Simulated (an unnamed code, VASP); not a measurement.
**AlGa3N4 in VASP and in the unnamed code**

```xyz
8
Lattice="4.4268 0.1549 0.1549 0.1549 4.4268 0.1549 0.1549 0.1549 4.4268" Properties=species:S:1:pos:R:3 pbc="T T T"
Al    0.0000    0.0000    0.0000
Ga    2.2908    2.2908    0.1549
Ga    2.2908    0.1549    2.2908
Ga    0.1549    2.2908    2.2908
N     3.4963    3.4963    1.3193
N     3.4963    1.3193    3.4963
N     1.3193    3.4963    3.4963
N     1.1614    1.1614    1.1614
```

Change from the starting cell: equal engineering shear yz, xz and xy +0.0700, equal normal strain along x, y and z +0.0000.

Alike in both runs: task single point; functional LDA; k mesh 6 × 6 × 6; occupations gaussian, width 0.05 eV; no spin polarisation.

|  | VASP | unnamed code |
| --- | --- | --- |
| version | VASP 6.6.1 | unnamed code |
| potentials or method | VASP PAW LDA potentials, release 64 (Al, Ga_d, N_h) | scalar-relativistic, plane waves, PAW |
| plane-wave cutoff (eV) | 1330 | 520 |
| valence electrons in the cell | 62 | 62 |

```tsv
	VASP	unnamed code	unnamed code less VASP
gap on the k mesh at the Fermi level (eV)	2.08	2.07	-0.004
least direct gap on the mesh (eV)	2.08	2.07	-0.004
pressure (GPa)	4.7	3.7	-1.00
traceless stress, the component that is largest in VASP (GPa)	-13.68	-13.49	+0.190
rms of the force components (eV/Å)	0.423	0.400	-0.0236
```

The unnamed code warns that its potentials were made for another functional, while VASP's fit it. LDA's correlation is that of Perdew and Zunger in VASP and of Perdew and Wang (1992) in the unnamed code. Atom by atom the forces differ by 0.026 eV/Å (rms over components).

Run times:

- unnamed code: 7.1 s of wall time on 2 threads of an Arm Neoverse V2, started by `dft run input.yaml --threads 2 --pin off --max-ram 4096MiB --backend cpu --events-out ev --progress --plain --runs-dir out`.

Each run was timed once on a host shared with other jobs, which can slow it. A time includes anything else that the run computed. The unnamed code was a development build. These times show the scale of the cost.
